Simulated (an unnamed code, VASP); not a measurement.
**One calculation of ZnO, two programs**

```xyz
4
Lattice="3.2819 0.0000 0.0000 -1.6409 2.8422 0.0000 0.0000 0.0000 5.2038" Properties=species:S:1:pos:R:3 pbc="T T T"
Zn    0.0000    1.8948    0.0000
Zn    1.6409    0.9474    2.6019
O     0.0000    1.8948    1.9884
O     1.6409    0.9474    4.5903
```

Change from the starting cell: equal xx and yy strain of +1 %, PAW files.

Alike in both runs: task electric field gradients; functional LDA; k mesh 11 × 11 × 6; occupations fermi-dirac, width 0.02 eV; no spin polarisation.

|  | VASP | unnamed code |
| --- | --- | --- |
| version | VASP 6.6.1 | unnamed code |
| potentials or method | VASP PAW LDA potentials, release 64 (Zn, O_h) | PAW with the unnamed code's default frozen-core files, scalar-relativistic |
| plane-wave cutoff (eV) | 1000 | 420 |
| valence electrons in the cell | 36 | 36 |

|  | VASP | unnamed code | unnamed code less VASP |
| --- | --- | --- | --- |
| rms of the force components (eV/Å) | 0.015 | 0.013 | -0.0023 |
| size of Vzz on the site where it differs most (V/Å²) | 2.9 | 3.0 | +0.12 |

LDA's correlation is that of Perdew and Zunger in VASP and of Perdew and Wang (1992) in the unnamed code. Atom by atom the forces differ by 0.002 eV/Å (rms over components).

Run times:

|  | VASP | unnamed code |
| --- | --- | --- |
| wall time | not given | 7.3 s |
| run on | 1 core | 1 thread |
| processor | Intel Xeon Platinum 8259CL (Skylake/Cascade Lake) | Arm Neoverse V1 |
| launch command | `mpirun -np 1 vasp_std > vasp.out` | `dft run input.yaml --threads 1 --pin off --max-ram 6144MiB --backend cpu --events-out ev --progress --plain --runs-dir out` |

Each time is that of a single run on a host shared with other jobs, which can slow it. A time includes anything else that the run computed. The unnamed code was a development build. These times show the scale of the cost.
